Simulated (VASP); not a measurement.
# AcAgGe (P-6m2) in VASP: further runs

The runs below take AcAgGe through relaxation of shape and atoms at fixed volume, with PBEsol.

All numbers are computed with VASP 6.6.1; they aren't measurements. Logs are shortened: lines on timing, memory, paths and dates and some standing lists are left out, and cuts for length are marked.

## 1. The cell of the first run

The structure is hexagonal, space group P-6m2 (No. 187). Conventional cell: a = 4.603 Å, b = 4.603 Å, c = 4.565 Å, α = 90.00°, β = 90.00°, γ = 120.00°. Ac (site symmetry -6m2) has 6 Ag at 3.50 Å and 6 Ge at 3.50 Å and 8 Ac at 4.56 to 4.60 Å within 4.7 Å. Ag (site symmetry -6m2) has 3 Ge at 2.66 Å and 6 Ac at 3.50 Å within 3.6 Å. Ge (site symmetry -6m2) has 3 Ag at 2.66 Å and 6 Ac at 3.50 Å within 3.6 Å.

## 2. Relaxation of shape and atoms at fixed volume, PBEsol (27.93 Å³/atom)

INCAR

```
ALGO = Normal ; EDIFF = 1E-7
EDIFFG = -0.04 ; ENCUT = 500
GGA = PS ; GGA_COMPAT = F
IBRION = 2 ; ISIF = 4
ISMEAR = 0 ; LASPH = T
LCHARG = F ; LMAXMIX = 6
LREAL = F ; LWAVE = F
NELM = 200 ; NELMIN = 4
NSW = 60 ; PREC = Accurate
SIGMA = 0.05
```

KPOINTS

```
k-points
0
Gamma
  6 6 4
```

POSCAR

```
AcAgGe
1.0
    4.6033405648      0.0000000000      0.0000000000
   -2.3016702824      3.9866098714      0.0000000000
    0.0000000000      0.0000000000      4.5649721439
Ac Ag Ge
1 1 1
Direct
    0.0000000000      0.0000000000      0.0000000000
    0.6666666667      0.3333333333      0.5000000000
    0.3333333333      0.6666666667      0.5000000000
```

Potentials or basis: VASP PAW PBE potentials, release 64 (Ac, Ag, Ge_d).

Command:

```bash
$ cat potpaw_PBE.64/Ac/POTCAR potpaw_PBE.64/Ag/POTCAR potpaw_PBE.64/Ge_d/POTCAR > POTCAR
$ mpirun -np 1 vasp_std > vasp.out
```

OUTCAR:

```text
EDIFF = 1E-7
   EDIFFG = -0.04
   ENCUT = 500
   GGA = PS
   IBRION = 2
   ISIF = 4
   ISMEAR = 0
   LASPH = T
   LREAL = F
   NELM = 200
   NELMIN = 4
   NSW = 60
   PREC = Accurate

 ion  position               nearest neighbor table
   1  0.000  0.000  0.000-   2 3.50   2 3.50   2 3.50   2 3.50   2 3.50   2 3.50
   2  0.667  0.333  0.500-   3 2.66   3 2.66   3 2.66   1 3.50   1 3.50   1 3.50   1 3.50   1 3.50
                             1 3.50
   3  0.333  0.667  0.500-   2 2.66   2 2.66   2 2.66

  LATTYP: Found a hexagonal cell.
 ALAT       =     4.6033405648
 C/A-ratio  =     0.9916650918

  Lattice vectors:

 A1 = (   4.6033405648,   0.0000000000,   0.0000000000)
 A2 = (  -2.3016702824,   3.9866098714,   0.0000000000)
 A3 = (   0.0000000000,   0.0000000000,   4.5649721439)

Analysis of symmetry for initial positions (statically):
=====================================================================
 Subroutine PRICEL returns:
 Original cell was already a primitive cell.

 Routine SETGRP: Setting up the symmetry group for a
 hexagonal supercell.

 Subroutine GETGRP returns: Found 12 space group operations
 (whereof 12 operations were pure point group operations)
 out of a pool of 24 trial point group operations.

The static configuration has the point symmetry D_3h.

Analysis of symmetry for dynamics (positions and initial velocities):
=====================================================================
 Subroutine PRICEL returns:
 Original cell was already a primitive cell.

 Routine SETGRP: Setting up the symmetry group for a
 hexagonal supercell.

 Subroutine GETGRP returns: Found 12 space group operations
 (whereof 12 operations were pure point group operations)
 out of a pool of 24 trial point group operations.

The dynamic configuration has the point symmetry D_3h.

 Subroutine INISYM returns: Found 12 space group operations
 (whereof 12 operations are pure point group operations),
 and found     1 'primitive' translations

----------------------------------------------------------------------------------------

                                     Primitive cell

  volume of cell :      83.7751

  direct lattice vectors                    reciprocal lattice vectors
     4.603340565  0.000000000  0.000000000     0.217233547  0.125419847  0.000000000
    -2.301670282  3.986609871  0.000000000     0.000000000  0.250839694  0.000000000
     0.000000000  0.000000000  4.564972144     0.000000000  0.000000000  0.219059387

  length of vectors
     4.603340565  4.603340565  4.564972144     0.250839694  0.250839694  0.219059387

  position of ions in fractional coordinates (direct lattice)
     0.000000000  0.000000000  0.000000000
     0.666666667  0.333333333  0.500000000
     0.333333333  0.666666667  0.500000000

  ion indices of the primitive-cell ions
   primitive index   ion index
                 1           1
                 2           2
                 3           3

----------------------------------------------------------------------------------------

 KPOINTS: k-points

Automatic generation of k-mesh.
 Grid dimensions read from file:
 generate k-points for:    6    6    4

 Generating k-lattice:

  Cartesian coordinates                     Fractional coordinates (reciprocal lattice)
     0.036205591  0.020903308  0.000000000     0.166666667  0.000000000  0.000000000
     0.000000000  0.041806616  0.000000000     0.000000000  0.166666667  0.000000000
     0.000000000  0.000000000  0.054764847     0.000000000  0.000000000  0.250000000

  Length of vectors
[... 51 lines left out ...]
   EDIFF  = 0.1E-06   stopping-criterion for ELM
   LREAL  =      F    real-space projection
   EDIFFG = -.4E-01   stopping-criterion for IOM
   NSW    =     60    number of steps for IOM
   IBRION =      2    ionic relax: 0-MD 1-quasi-New 2-CG
   NFREE  =      1    steps in history (QN), initial steepest desc. (CG)
   ISIF   =      4    stress and relaxation
   ISYM   =      2    0-nonsym 1-usesym 2-fastsym
   POTIM  = 0.5000    time-step for ionic-motion
   TEBEG  =    0.0;   TEEND  =   0.0 temperature during run
   PSTRESS=    0.0 pullay stress
   NELECT =      36.0000    total number of electrons
   NUPDOWN=      -1.0000    fix difference up-down
   EMIN   =  10.00;   EMAX   =-10.00  energy-range for DOS
   EFERMI =   0.00;   METHOD = LEGACY
   ISMEAR =     0;   SIGMA  =   0.05  broadening in eV -4-tet -1-fermi 0-gaus
   EFERMI_NEDOS =   21; number of points for ismear=-14 and -15
   IALGO  =     38    algorithm
   IMIX   =      4    mixing-type and parameters
     AMIX     =   0.40;   BMIX     =  1.00
     AMIX_MAG =   1.60;   BMIX_MAG =  1.00
  volume/ion in A,a.u.               =      27.93       188.45
  Fermi-wavevector in a.u.,A,eV,Ry     =   1.235390  2.334548 20.765047  1.526188
  Thomas-Fermi vector in A             =   2.370041
   LORBIT       =      0    0 simple, 1 ext, 2 COOP (PROOUT), +10 PAW based schemes
   GGA     = PS    functional components
   LHFCALC =     F    Hartree Fock is set to
   AEXX    =    0.0000 exact exchange contribution
   IVDW    =     0    specifies the selected vdW correction
   LEPSILON=     F    determine dielectric tensor
   LRPA    =     F    only Hartree local field effects (RPA)
 conjugate gradient relaxation of ions
 non-spin polarized calculation
 Gauss-broadening in eV      SIGMA  =   0.05
  energy-cutoff  :      500.00
  volume of cell :       83.78
 maximum number of plane-waves:      2171
 NGX is ok and might be reduce to    36
   NGX = 17   NGY = 17   NGZ = 17

--------------------------------------- Ionic step        1  -------------------------------------------

 number of electron      35.9999984 magnetization

 Free energy of the ion-electron system (eV)
  ---------------------------------------------------
  ext. energy  EPLUGINS =         0.00000000
  ---------------------------------------------------
  free energy    TOTEN  =       -14.32707176 eV

  energy without entropy =      -14.32347419  energy(sigma->0) =      -14.32527297

------------------------ aborting loop because EDIFF is reached ----------------------------------------

  FORCE on cell =-STRESS in cart. coord.  units (eV):
  Direction    XX          YY          ZZ          XY          YZ          ZX
  --------------------------------------------------------------------------------------
  -------------------------------------------------------------------------------------
  Total       -2.7957243     -2.7957243     -3.1422456      0.0000000      0.0000000      0.0000000
  in kB      -53.4675091    -53.4675091    -60.0946390      0.0000000      0.0000000      0.0000000
  external PRESSURE =     -55.6765524 kB  Pullay stress =       0.0000000 kB

 VOLUME and BASIS-vectors are now :
 -----------------------------------------------------------------------------
  energy-cutoff  :      500.00
  volume of cell :       83.78
      direct lattice vectors                 reciprocal lattice vectors
     4.603340565  0.000000000  0.000000000     0.217233547  0.125419847  0.000000000
    -2.301670282  3.986609871  0.000000000     0.000000000  0.250839694  0.000000000
     0.000000000  0.000000000  4.564972144     0.000000000  0.000000000  0.219059387

 POSITION                                       TOTAL-FORCE (eV/Angst)
 -----------------------------------------------------------------------------------
      0.00000      0.00000      0.00000         0.000000     -0.000000      0.000000
      2.30167      1.32887      2.28249        -0.000000      0.000000      0.000000
     -0.00000      2.65774      2.28249         0.000000      0.000000      0.000000
 -----------------------------------------------------------------------------------
    total drift:                                0.000001     -0.000001     -0.000000

  FREE ENERGIE OF THE ION-ELECTRON SYSTEM (eV)
  ---------------------------------------------------
  free  energy   TOTEN  =       -14.3270717559 eV

  energy  without entropy=      -14.3234741902  energy(sigma->0) =      -14.32527297

--------------------------------------- Ionic step        2  -------------------------------------------

 number of electron      35.9999982 magnetization

 Free energy of the ion-electron system (eV)
  ---------------------------------------------------
  ext. energy  EPLUGINS =         0.00000000
  ---------------------------------------------------
  free energy    TOTEN  =       -14.32791873 eV

  energy without entropy =      -14.32479016  energy(sigma->0) =      -14.32635445

 E-fermi :   6.0131     XC(G=0): -10.3446

 val. band max:        5.9927028068   @ k =   0.3333   0.1667   0.5000
 cond. band min:       6.0532035449   @ k =   0.3333   0.0000   0.5000
 fundamental gap:      0.0605007381
 Fermi energy:         6.0131362967

 k-point     1 :       0.0000    0.0000    0.0000
  band No.  band energies     occupation
      1     -29.4085      2.00000
      2     -17.6139      2.00000
      3     -17.6139      2.00000
      4     -17.5977      2.00000
      5     -17.5977      2.00000
      6     -17.5960      2.00000
[... 514 lines left out ...]
     21       9.4687      0.00000
     22       9.9420      0.00000

------------------------ aborting loop because EDIFF is reached ----------------------------------------

  FORCE on cell =-STRESS in cart. coord.  units (eV):
  Direction    XX          YY          ZZ          XY          YZ          ZX
  --------------------------------------------------------------------------------------
  -------------------------------------------------------------------------------------
  Total       -2.9025496     -2.9025496     -3.0065995      0.0000000     -0.0000000      0.0000000
  in kB      -55.5105143    -55.5105143    -57.5004436      0.0000000     -0.0000000      0.0000000
  external PRESSURE =     -56.1738241 kB  Pullay stress =       0.0000000 kB

 VOLUME and BASIS-vectors are now :
 -----------------------------------------------------------------------------
  energy-cutoff  :      500.00
  volume of cell :       83.78
      direct lattice vectors                 reciprocal lattice vectors
     4.611906999  0.000000000  0.000000000     0.216830045  0.125186885 -0.000000000
    -2.305953500  3.994028621 -0.000000000     0.000000000  0.250373769 -0.000000000
     0.000000000  0.000000000  4.548029384     0.000000000  0.000000000  0.219875448

 POSITION                                       TOTAL-FORCE (eV/Angst)
 -----------------------------------------------------------------------------------
     -2.30595      3.99403     -0.00000         0.000000      0.000000      0.000000
      2.30595      1.33134      2.27401        -0.000000     -0.000000     -0.000000
     -0.00000      2.66269      2.27401         0.000000     -0.000000      0.000000
 -----------------------------------------------------------------------------------
    total drift:                                0.000001     -0.000001     -0.000000

  FREE ENERGIE OF THE ION-ELECTRON SYSTEM (eV)
  ---------------------------------------------------
  free  energy   TOTEN  =       -14.3279187305 eV

  energy  without entropy=      -14.3247901637  energy(sigma->0) =      -14.32635445

 reached required accuracy - stopping structural energy minimisation
```

Wall time 1.9 min (1 thread of Intel Xeon 8259CL, shared host); peak memory 0.25 GiB.

What came out:

| Item | Value |
| --- | --- |
| Free energy | -14.3279 eV |
| Energy gained by relaxing | 0.3 meV/atom |
| Ionic steps | 2 |
| Pressure after relaxing | -5.6 GPa |
| Band gap on the k mesh | zero (bands 18 and 19 overlap by 1.03 eV) |

Step by step:
```
step  energy change (eV)  largest force (eV/Å)  pressure (GPa)  volume (Å³)
   1              0.0000                0.0000           -5.57        83.78
   2             -0.0008                0.0000           -5.62        83.78
```

Final structure:
```
CELL_PARAMETERS angstrom
4.61191 0.00000 0.00000
-2.30595 3.99403 0.00000
0.00000 0.00000 4.54803
ATOMIC_POSITIONS crystal
Ac 0.00000 0.00000 0.00000
Ag 0.66667 0.33333 0.50000
Ge 0.33333 0.66667 0.50000
```

Levels at points of the mesh, in eV from the Fermi level:
```tsv
k point	band 15	band 16	band 17	band 18	band 19	band 20	band 21	band 22
(0.00, 0.00, 0.00)	-4.70	-0.16	-0.16	0.11	0.24	0.38	3.57	3.57
(0.50, 0.00, 0.00)	-4.65	-3.80	-0.43	-0.39	0.09	2.76	3.25	3.42
(0.00, 0.00, 0.50)	-4.34	-3.55	1.00	1.00	1.85	1.85	2.04	2.04
(0.50, 0.00, 0.50)	-4.26	-3.08	-1.52	-1.33	0.14	2.69	4.29	4.51
```

Caveat: the PAW data sets were made with another functional, which shifts forces and pressure a little; spin-orbit coupling is left out, which moves the levels of the heavy elements.

(Part 1 of 2 ends here.)

The gap in the log of VASP goes by the Fermi energy; the results here count the filled bands.